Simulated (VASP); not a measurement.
The system is Ru.

```
CELL_PARAMETERS angstrom
2.70580 0.00000 0.00000
-1.35290 2.34329 0.00000
0.00000 0.00000 4.28190
ATOMIC_POSITIONS crystal
Ru 0.33333 0.66667 0.25000
Ru 0.66667 0.33333 0.75000
```

Base run:

* Program: VASP 6.6.1
* Functional: PBE
* Potentials or basis: VASP PAW PBE potentials, release 64 (Ru_pv)
* Cutoff: 500 eV
* k mesh: 11 × 11 × 6
* Occupations: fermi-dirac, width 0.05 eV
* Spin: no spin polarisation

Its results: band gap on the k mesh zero (bands 14 and 15 overlap by 3.06 eV); pressure 4.5 GPa.

Question: The run is repeated on the same cell with these changes: k mesh from 11 × 11 × 6 to 6 × 6 × 3. What comes out?

Answer: Band gap on the k mesh zero (bands 14 and 15 overlap by 2.98 eV); pressure 5.3 GPa.

Caveats: some runs use coarse meshes; the cell stands under pressure (at least some runs).

Run times: of two timed runs behind this (PBE single point; inputs of 2 atoms), the shorter took 6.8 s of wall time and the longer 27 s, on one MPI rank of Intel Xeon 8481C. Launch command: `mpirun -np 1 vasp_std > vasp.out`. The hosts were shared with other jobs.
